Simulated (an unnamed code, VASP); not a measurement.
# GaAs: VASP beside the unnamed code

POSCAR

```
GaAs
1.0
    0.0000000000      2.8455714065      2.8455714065
    2.8455714065      0.0000000000      2.8455714065
    2.8455714065      2.8455714065      0.0000000000
As Ga
1 1
Direct
    0.7500000000      0.7500000000      0.7500000000
    0.0000000000      0.0000000000      0.0000000000
```

Contents of INCAR.step1:

```
SYSTEM = GaAs
  ALGO = Normal
  EDIFF = 1E-5
  ENCUT = 440
  GGA = PE
  GGA_COMPAT = .FALSE.
  ISIF = 2
  ISMEAR = -1
  LASPH = .TRUE.
  LREAL = .FALSE.
  LWAVE = .TRUE.
  NBANDS = 21
  NELM = 120
  PREC = Accurate
  SIGMA = 0.05
```

The input INCAR.step2:

```
SYSTEM = GaAs
  AEXX = 0.5
  ALGO = Normal
  EDIFF = 1E-6
  ENCUT = 440
  GGA_COMPAT = .FALSE.
  ISIF = 2
  ISMEAR = -1
  ISTART = 1
  LASPH = .TRUE.
  LCHARG = .TRUE.
  LELF = .TRUE.
  LHFCALC = .TRUE.
  LMIXTAU = .TRUE.
  LREAL = .FALSE.
  LVHAR = .TRUE.
  LWAVE = .FALSE.
  METAGGA = R2SCAN
  NBANDS = 21
  NELM = 120
  PREC = Accurate
  PRECFOCK = Normal
  SIGMA = 0.05
```

KPOINTS

```
k-points
0
G
  4 4 4
  0 0 0
```

File input.yaml:

```yaml
crystal:
  lattice:
    - [0.0, 2.8455714065, 2.8455714065]
    - [2.8455714065, 0.0, 2.8455714065]
    - [2.8455714065, 2.8455714065, 0.0]
  atoms:
    - { symbol: As, position: [0.75, 0.75, 0.75] }
    - { symbol: Ga, position: [0.0, 0.0, 0.0] }
hamiltonian:
  xc: r2scan50
  pseudopotentials: { kind: paw }
kpoints:
  mp_grid: { grid: [4, 4, 4] }
scf:
  occupations: { method: fermi_dirac, width: 0.05 }
output:
  forces: true
  stress: true
  eigenvalues: true
  write_density: true
  write_potential: true
  elf: true
  volumetric_format: npy
```

Alike in both runs: task single point; functional r2SCAN50; k mesh 4 × 4 × 4; occupations fermi-dirac, width 0.05 eV; no spin polarisation.

|  | VASP | unnamed code |
| --- | --- | --- |
| version | VASP 6.6.1 | unnamed code |
| potentials or method | VASP PAW PBE potentials, release 64 (As_d, Ga_d) | unnamed-code PAW |
| plane-wave cutoff (eV) | 440 | 500 |
| valence electrons in the cell | 28 | 28 |

VASP gave:

* gap on the k mesh at the Fermi level (eV): 3.71
* least direct gap on the mesh (eV): 3.71

**Question.** Which values does the unnamed code return?

**Answer.** gap on the k mesh at the Fermi level (eV): 3.65; least direct gap on the mesh (eV): 3.65.

VASP's potentials were made for PBE, not for r2SCAN50. With one functional, cell and mesh, what is left measures potentials, basis and numerics.

The k mesh is coarse, so the values compare programs but aren't converged.

Time and hardware:

- unnamed code: 15 s of wall time on 2 threads of an Arm Neoverse V1, started by `dft run input.yaml --threads 2 --pin off --max-ram 5632MiB --backend cpu --events-out ev --progress --plain --runs-dir out`.

Each time is that of a single run on a host shared with other jobs, which can slow it. A run may also have computed things that aren't shown. The unnamed code was a development build.
